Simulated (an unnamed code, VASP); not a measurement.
## C: VASP beside the unnamed code

```
CELL_PARAMETERS angstrom
0.00000 1.76575 1.76575
1.76575 0.00000 1.76575
1.76575 1.76575 0.00000
ATOMIC_POSITIONS crystal
C 0.00000 0.00000 0.00000
C 0.25000 0.25000 0.25000
```

Alike in both runs: functional LDA; k mesh 12 × 12 × 12; occupations gaussian, width 0.02 eV; no spin polarisation.

The unnamed code relaxed the structure, and its values are those at the end. VASP's run is a single point on that final structure, the one shown.

|  | VASP | unnamed code |
| --- | --- | --- |
| version | VASP 6.6.1 | unnamed code |
| potentials or method | VASP PAW LDA potentials, release 64 (C_h) | scalar-relativistic, plane waves, PAW |
| plane-wave cutoff (eV) | 1300 | 420 |
| valence electrons in the cell | 8 | 8 |

VASP gave:

| Quantity | Value |
| --- | --- |
| gap on the k mesh at the Fermi level (eV) | 4.20 |
| least direct gap on the mesh (eV) | 5.63 |
| pressure (GPa) | 1.0 |

Task: Estimate the unnamed code's values.

Result: gap on the k mesh at the Fermi level (eV): 4.20; least direct gap on the mesh (eV): 5.62; pressure (GPa): 0.0.

The unnamed code warns that its potentials were made for another functional, while VASP's fit it. LDA's correlation is that of Perdew and Zunger in VASP and of Perdew and Wang (1992) in the unnamed code.

Run times:

- unnamed code: 1.1 s of wall time on 2 threads of an Intel Xeon Platinum 8488C (Sapphire Rapids), started by `dft run input.yaml --threads 2 --pin off --max-ram 5120MiB --backend cpu --events-out ev --progress --plain --runs-dir out`.

Each time is that of a single run on a host shared with other jobs, which can slow it. The unnamed code's time covers its whole relaxation, of 2 steps. The unnamed code was a development build. These times show the scale of the cost.
